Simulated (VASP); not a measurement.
# ZnCu4Sn3 (P1) in VASP: single point with PBE

Aim: the single point of ZnCu4Sn3 with PBE.

Everything below comes from runs of VASP 6.6.1. Logs are shortened: lines on timing, memory, paths and dates and some standing lists are left out, and cuts for length are marked.

## Step 1: The cell of the first run

The typed cell holds 16 atoms: a = 6.694 Å, b = 6.618 Å, c = 6.622 Å, α = 87.03°, β = 93.49°, γ = 94.62°.

## Step 2: Single point, PBE

Input file INCAR:

```
SYSTEM = ZnCu4Sn3
PREC = Accurate
ENCUT = 520
EDIFF = 1E-6
ISMEAR = 0
SIGMA = 0.1
LREAL = Auto
LASPH = .True.
NELM = 80
ALGO = Fast
ISIF = 2
LWAVE = .False.
LCHARG = .False.
GGA = PE
NBANDS = 112
ISYM = 0
```

Input file KPOINTS:

```
Automatic mesh
0
Gamma
  3 3 3
  0 0 0
```

Input file POSCAR:

```
ZnCu4Sn3
1.0
    6.6863306414     -0.2639896846     -0.1955796865
   -0.2678092647      6.6104975806      0.1667014764
   -0.2033400534      0.1687751575      6.6164547502
Cu Zn Sn
8 2 6
Direct
    0.1028454593      0.0944786154      0.9946929794
    0.0538713504      0.4323090962      0.0886414329
    0.9937263577      0.0084958949      0.6328339340
    0.6334336978      0.8531072093      0.5679521473
    0.2233647070      0.7648507994      0.1889885966
    0.1482560830      0.3633281752      0.6799433220
    0.5974971573      0.7936984363      0.2012576651
    0.2666396904      0.7491049032      0.5934845541
    0.4493565804      0.5023818791      0.4229407017
    0.8012102551      0.2823308718      0.8056481891
    0.4495772952      0.0195348023      0.8663201176
    0.2896027590      0.1172032211      0.3726285877
    0.4331936281      0.5197246247      0.9287763054
    0.8056927337      0.1520032196      0.2894473815
    0.9063732088      0.6043818419      0.4350389925
    0.8763632150      0.7457057077      0.9268347483
```

Potentials or basis: VASP PAW PBE potentials, release 64 (Cu, Zn, Sn_d).

Launch:

```bash
> cat potpaw_PBE.64/Cu/POTCAR potpaw_PBE.64/Zn/POTCAR potpaw_PBE.64/Sn_d/POTCAR > POTCAR
> mpirun -np 1 vasp_std > vasp.out
```

OUTCAR:

```text
SYSTEM = ZnCu4Sn3
   PREC = Accurate
   ENCUT = 520
   EDIFF = 1E-6
   ISMEAR = 0
   LREAL = Auto
   LASPH = .True.
   NELM = 80
   ISIF = 2
   GGA = PE
   ISYM = 0

 ion  position               nearest neighbor table
   1  0.103  0.094  0.995-   2 2.40   3 2.54  11 2.61   5 2.63  10 2.67   6 2.68  16 2.70  12 2.73
                            14 2.93
   2  0.054  0.432  0.089-   1 2.40   5 2.50  16 2.62  10 2.63  14 2.74  13 2.82  15 2.87  12 3.18

   3  0.994  0.008  0.633-   6 2.52   1 2.54   4 2.57   8 2.64  10 2.65  16 2.65  14 2.70  12 2.73
                            15 3.04
   4  0.633  0.853  0.568-   7 2.47   8 2.51   3 2.57  11 2.72   9 2.73  15 2.77  14 2.86  16 2.89
                            12 3.17
   5  0.223  0.765  0.189-   7 2.49   2 2.50   1 2.63   8 2.67  12 2.68   9 2.75  16 2.81  15 2.86
                            13 2.92  11 3.05
   6  0.148  0.363  0.680-   3 2.52  10 2.52  13 2.63   8 2.66   1 2.68  15 2.76   9 2.79  12 2.92

   7  0.597  0.794  0.201-   4 2.47   5 2.49   9 2.54  14 2.72  16 2.73  13 2.74  11 2.79  15 2.84

   8  0.267  0.749  0.593-   9 2.47   4 2.51   3 2.64   6 2.66   5 2.67  15 2.69  11 2.77  12 2.77
                            13 2.85
   9  0.449  0.502  0.423-   8 2.47   7 2.54  12 2.71   4 2.73   5 2.75   6 2.79  15 3.08  13 3.26
                            13 3.37
  10  0.801  0.282  0.806-   6 2.52   2 2.63   3 2.65   1 2.67  11 2.85  13 3.19  16 3.20  15 3.24
                            14 3.27
  11  0.450  0.020  0.866-   1 2.61   4 2.72   8 2.77   7 2.79  10 2.85   5 3.05  13 3.31  13 3.37
                            12 3.42  16 3.50  14 3.66  12 3.68
  12  0.290  0.117  0.373-   5 2.68   9 2.71   3 2.73   1 2.73   8 2.77   6 2.92   4 3.17   2 3.18
                            14 3.28  11 3.42  14 3.52  11 3.68
  13  0.433  0.520  0.929-   6 2.63   7 2.74   2 2.82   8 2.85   5 2.92  10 3.19  16 3.21   9 3.26
                            11 3.31   9 3.37  11 3.37
  14  0.806  0.152  0.289-   3 2.70   7 2.72   2 2.74   4 2.86   1 2.93  15 3.20  10 3.27  12 3.28
                            12 3.52  11 3.66
  15  0.906  0.604  0.435-   8 2.69   6 2.76   4 2.77   7 2.84   5 2.86   2 2.87   3 3.04   9 3.08
                            14 3.20  10 3.24  16 3.44  16 3.46
  16  0.876  0.746  0.927-   2 2.62   3 2.65   1 2.70   7 2.73   5 2.81   4 2.89  10 3.20  13 3.21
                            15 3.44  15 3.46  11 3.50

IMPORTANT INFORMATION: All symmetrisations will be switched off!
NOSYMM: (Re-)initialisation of all symmetry stuff for point group C_1.

----------------------------------------------------------------------------------------

                                     Primitive cell

  volume of cell :     291.5461

  direct lattice vectors                    reciprocal lattice vectors
     6.686330641 -0.263989685 -0.195579686     0.149924559  0.005961495  0.004455485
    -0.267809265  6.610497581  0.166701476     0.005877858  0.151605638 -0.003686576
    -0.203340053  0.168775157  6.616454750     0.004283616 -0.003643482  0.151362927

  length of vectors
     6.694397614  6.618020055  6.621729811     0.150109175  0.151764322  0.151467357

  position of ions in fractional coordinates (direct lattice)
     0.102845459  0.094478615  0.994692979
     0.053871350  0.432309096  0.088641433
     0.993726358  0.008495895  0.632833934
     0.633433698  0.853107209  0.567952147
     0.223364707  0.764850799  0.188988597
     0.148256083  0.363328175  0.679943322
[... 8 lines left out ...]
     0.906373209  0.604381842  0.435038992
     0.876363215  0.745705708  0.926834748

  ion indices of the primitive-cell ions
   primitive index   ion index
                 1           1
                 2           2
                 3           3
                 4           4
                 5           5
                 6           6
[... 8 lines left out ...]
                15          15
                16          16

----------------------------------------------------------------------------------------

 KPOINTS: Automatic mesh

Automatic generation of k-mesh.
 Grid dimensions read from file:
 generate k-points for:    3    3    3

 Generating k-lattice:

  Cartesian coordinates                     Fractional coordinates (reciprocal lattice)
     0.049974853  0.001987165  0.001485162     0.333333333 -0.000000000  0.000000000
     0.001959286  0.050535213 -0.001228859     0.000000000  0.333333333  0.000000000
     0.001427872 -0.001214494  0.050454309     0.000000000 -0.000000000  0.333333333

  Length of vectors
     0.050036392  0.050588107  0.050489119

  Shift w.r.t. Gamma in fractional coordinates (k-lattice)
     0.000000000  0.000000000  0.000000000

 Subroutine IBZKPT returns following result:
 ===========================================

 Found     14 irreducible k-points:

 Following reciprocal coordinates:
            Coordinates               Weight
  0.000000  0.000000  0.000000      1.000000
  0.333333 -0.000000 -0.000000      2.000000
 -0.000000  0.333333  0.000000      2.000000
  0.333333  0.333333 -0.000000      2.000000
 -0.333333  0.333333  0.000000      2.000000
  0.000000  0.000000  0.333333      2.000000
  0.333333  0.000000  0.333333      2.000000
 -0.333333 -0.000000  0.333333      2.000000
 -0.000000  0.333333  0.333333      2.000000
  0.333333  0.333333  0.333333      2.000000
 -0.333333  0.333333  0.333333      2.000000
  0.000000 -0.333333  0.333333      2.000000
  0.333333 -0.333333  0.333333      2.000000
 -0.333333 -0.333333  0.333333      2.000000
   k-points           NKPTS =     14   k-points in BZ     NKDIM =     14   number of bands    NBANDS=    112
   number of dos      NEDOS =    301   number of ions     NIONS =     16
   total plane-waves  NPLWV = 125000
   dimension x,y,z NGX =    50 NGY =   50 NGZ =   50
   dimension x,y,z NGXF=   100 NGYF=  100 NGZF=  100
   ions per type =               8   2   6
   NGX,Y,Z   is equivalent  to a cutoff of  12.42, 12.56, 12.55 a.u.
   NGXF,Y,Z  is equivalent  to a cutoff of  24.83, 25.12, 25.11 a.u.
 SYSTEM =  ZnCu4Sn3
   PREC   = accura    normal or accurate (medium, high low for compatibility)
   ISTART =      0    job   : 0-new  1-cont  2-samecut
   ICHARG =      2    charge: 1-file 2-atom 10-const
   ISPIN  =      1    spin polarized calculation?
   LNONCOLLINEAR =      F non collinear calculations
   LSORBIT =      F    spin-orbit coupling
   LASPH  =      T    aspherical Exc in radial PAW
   ENCUT  =  520.0 eV  38.22 Ry    6.18 a.u.  12.45 12.31 12.31*2*pi/ulx,y,z
   NELM   =     80;   NELMIN=  2; NELMDL= -5     # of ELM steps
   EDIFF  = 0.1E-05   stopping-criterion for ELM
   LREAL  =      T    real-space projection
   EDIFFG = 0.1E-04   stopping-criterion for IOM
   NSW    =      0    number of steps for IOM
   IBRION =     -1    ionic relax: 0-MD 1-quasi-New 2-CG
   NFREE  =      0    steps in history (QN), initial steepest desc. (CG)
   ISIF   =      2    stress and relaxation
   ISYM   =      0    0-nonsym 1-usesym 2-fastsym
   POTIM  = 0.5000    time-step for ionic-motion
   TEBEG  =    0.0;   TEEND  =   0.0 temperature during run
   PSTRESS=    0.0 pullay stress
   NELECT =     196.0000    total number of electrons
   NUPDOWN=      -1.0000    fix difference up-down
   EMIN   =  10.00;   EMAX   =-10.00  energy-range for DOS
   EFERMI =   0.00;   METHOD = LEGACY
   ISMEAR =     0;   SIGMA  =   0.10  broadening in eV -4-tet -1-fermi 0-gaus
   EFERMI_NEDOS =   21; number of points for ismear=-14 and -15
   IALGO  =     68    algorithm
   IMIX   =      4    mixing-type and parameters
     AMIX     =   0.40;   BMIX     =  1.00
     AMIX_MAG =   1.60;   BMIX_MAG =  1.00
  volume/ion in A,a.u.               =      18.22       122.97
  Fermi-wavevector in a.u.,A,eV,Ry     =   1.434139  2.710129 27.983827  2.056753
  Thomas-Fermi vector in A             =   2.553580
   LORBIT       =      0    0 simple, 1 ext, 2 COOP (PROOUT), +10 PAW based schemes
   GGA     = PE    functional components
   LHFCALC =     F    Hartree Fock is set to
   AEXX    =    0.0000 exact exchange contribution
   IVDW    =     0    specifies the selected vdW correction
   LEPSILON=     F    determine dielectric tensor
   LRPA    =     F    only Hartree local field effects (RPA)
 non-spin polarized calculation
 RMM-DIIS sequential band-by-band and
 Gauss-broadening in eV      SIGMA  =   0.10
  energy-cutoff  :      520.00
  volume of cell :      291.55
 maximum number of plane-waves:      7876
 NGX is ok and might be reduce to    50

 number of electron     195.9999996 magnetization

 Free energy of the ion-electron system (eV)
  ---------------------------------------------------
  ext. energy  EPLUGINS =         0.00000000
  ---------------------------------------------------
  free energy    TOTEN  =       -53.95277374 eV

  energy without entropy =      -53.92886469  energy(sigma->0) =      -53.94081922

 E-fermi :   7.3736     XC(G=0): -11.1790

 val. band max:        7.3645887139   @ k =   0.3333  -0.0000  -0.0000
 cond. band min:       7.4132755264   @ k =  -0.3333  -0.0000   0.3333
 fundamental gap:      0.0486868125
 Fermi energy:         7.3735537855

 k-point     1 :       0.0000    0.0000    0.0000
  band No.  band energies     occupation
      1     -14.2628      2.00000
      2     -14.2285      2.00000
      3     -14.2208      2.00000
      4     -14.2102      2.00000
      5     -14.2037      2.00000
      6     -14.1907      2.00000
[... 102 lines left out ...]
    109      11.5972      0.00000
    110      11.6904      0.00000

 k-point     2 :       0.3333   -0.0000   -0.0000
  band No.  band energies     occupation
      1     -14.2567      2.00000
      2     -14.2288      2.00000
      3     -14.2188      2.00000
      4     -14.2064      2.00000
      5     -14.2021      2.00000
      6     -14.1926      2.00000
[... 1348 lines left out ...]
 k-point    14 :      -0.3333   -0.3333    0.3333
  band No.  band energies     occupation
      1     -14.2591      2.00000
      2     -14.2169      2.00000
      3     -14.2151      2.00000
      4     -14.2076      2.00000
      5     -14.2014      2.00000
      6     -14.1884      2.00000
[... 102 lines left out ...]
    109      10.4612      0.00000
    110      10.8846      0.00000
 [bands above 110 left out]

------------------------ aborting loop because EDIFF is reached ----------------------------------------

  FORCE on cell =-STRESS in cart. coord.  units (eV):
  Direction    XX          YY          ZZ          XY          YZ          ZX
  --------------------------------------------------------------------------------------
  -------------------------------------------------------------------------------------
  Total        0.3051490      0.4744940      0.2321214      0.0863150     -0.0505193      0.0639600
  in kB        1.6769314      2.6075585      1.2756116      0.4743399     -0.2776264      0.3514891
  external PRESSURE =       1.8533672 kB  Pullay stress =       0.0000000 kB

 VOLUME and BASIS-vectors are now :
 -----------------------------------------------------------------------------
  energy-cutoff  :      520.00
  volume of cell :      291.55
      direct lattice vectors                 reciprocal lattice vectors
     6.686330641 -0.263989685 -0.195579686     0.149924559  0.005961495  0.004455485
    -0.267809265  6.610497581  0.166701476     0.005877858  0.151605638 -0.003686576
    -0.203340053  0.168775157  6.616454750     0.004283616 -0.003643482  0.151362927

 POSITION                                       TOTAL-FORCE (eV/Angst)
 -----------------------------------------------------------------------------------
      0.46010      0.76528      6.57698        -0.014928     -0.008483     -0.005424
      0.22640      2.85852      0.64802         0.017398      0.005379     -0.010275
      6.51343     -0.09936      3.99418         0.010454     -0.014385     -0.016631
      3.89139      5.56810      3.77616        -0.003330     -0.002542     -0.000109
      1.25023      5.02897      1.33425        -0.000659     -0.002181      0.004940
      0.75573      2.47740      4.53039        -0.007501      0.004942      0.004757
[... 8 lines left out ...]
      5.80999      3.82942      2.80190        -0.010567     -0.008512     -0.011163
      5.47148      4.85456      6.08527        -0.006771     -0.001407      0.008397
 -----------------------------------------------------------------------------------
    total drift:                               -0.014483     -0.009243      0.007676

  FREE ENERGIE OF THE ION-ELECTRON SYSTEM (eV)
  ---------------------------------------------------
  free  energy   TOTEN  =       -53.9527737439 eV

  energy  without entropy=      -53.9288646931  energy(sigma->0) =      -53.94081922
```

Run time: 8.7 min. Hardware: 1 thread of Intel Xeon 6975P-C (Granite Rapids), shared host; peak memory 0.52 GiB.

What came out:

```yaml
Free_energy: -53.9528 eV
Pressure: 0.2 GPa
Largest_force: 0.035 eV/Å
Band_gap_on_the_k_mesh: zero (bands 98 and 99 overlap by 0.97 eV)
```

Forces in eV/Å, atoms in the order of the input:
```
Cu  -0.015 -0.008 -0.005
Cu   0.017  0.005 -0.010
Cu   0.010 -0.014 -0.017
Cu  -0.003 -0.003  0.000
Cu  -0.001 -0.002  0.005
Cu  -0.008  0.005  0.005
Cu   0.005 -0.008  0.002
Cu  -0.018  0.029  0.003
Zn   0.012 -0.015 -0.004
Zn  -0.024  0.008 -0.004
Sn  -0.002  0.002  0.003
Sn   0.006  0.001  0.003
Sn   0.028  0.000  0.005
Sn   0.008  0.009  0.017
Sn  -0.011 -0.009 -0.011
Sn  -0.007 -0.001  0.008
```

Stress tensor (GPa, compression positive):
```
 0.17  0.05  0.04
 0.05  0.26 -0.03
 0.04 -0.03  0.13
```

Levels at points of the mesh, in eV from the Fermi level:
```csv
k point,band 95,band 96,band 97,band 98,band 99,band 100,band 101,band 102
"(0.00, 0.00, 0.00)",-1.65,-1.56,-1.31,-0.81,-0.71,-0.49,0.22,1.32
```

Caveat: spin-orbit coupling is left out, which moves the levels of the heavy elements.

The gap in the log of VASP goes by the Fermi energy; the results here count the filled bands.